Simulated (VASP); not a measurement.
System: Be5Se2S3 (an interface model).

```
CELL_PARAMETERS angstrom
2.56441 2.56441 0.00000
-2.56441 2.56441 0.00000
0.00000 0.00000 24.11728
ATOMIC_POSITIONS crystal
Be 0.01171 0.00144 0.00222
Be 0.99564 0.96877 0.18897
Be 0.94173 0.99765 0.37911
Be 0.97393 0.01074 0.57836
Be 0.99827 0.00131 0.78317
Be 0.50834 0.51984 0.09679
Be 0.48813 0.46957 0.29105
Be 0.51287 0.49060 0.48284
Be 0.50509 0.49587 0.68377
Be 0.48123 0.51741 0.89759
S 0.49681 0.98812 0.04390
S 0.46652 0.99603 0.23972
S 0.50926 0.01408 0.43257
S 0.96979 0.51281 0.14654
S 0.98057 0.49953 0.33744
S 0.97257 0.45153 0.53144
Se 0.49590 0.03001 0.62599
Se 0.51639 0.98619 0.83958
Se 0.01048 0.49191 0.73141
Se 0.98149 0.47363 0.94229
```

Program: VASP 6.6.1. Alike in all runs: task single point; potentials or basis VASP PAW PBE potentials, release 64 (Be, S, Se); no spin polarisation; cell as given; cutoff (eV) 520.

Q: Order these runs on this cell by their pressure, lowest first.
A. level PBEsol; k mesh 1 × 1 × 2; smearing fermi-dirac 0.05 eV
B. level PBE; k mesh 1 × 1 × 1; smearing fermi-dirac 0.05 eV
C. level revPBE; k mesh 4 × 4 × 1; smearing methfessel-paxton 0.05 eV
D. level PBEsol+D3(BJ); k mesh 4 × 4 × 1; smearing fermi-dirac 0.05 eV
E. level PBEsol; k mesh 4 × 4 × 1; smearing fermi-dirac 0.05 eV

A: D (-4.0 GPa), E (-1.6 GPa), C (2.0 GPa), A (23.0 GPa), B (24.6 GPa).

Caveats: all runs use coarse meshes; the PAW data sets were made with another functional, which shifts forces and pressure a little (at least some runs).

Wall time of the runs with 20 atoms in the input: PBE single point, 79 s; PBEsol single point (2 runs), 2.9 to 13 min each; PBEsol+D3(BJ) single point, 12 min; revPBE single point, 14 min. They ran on one MPI rank of Intel Xeon 8259CL. Launch command of the longest: `mpirun -np 1 vasp_std > vasp.out`. The times give a sense of scale, and aren't a controlled comparison. The hosts were shared with other jobs.
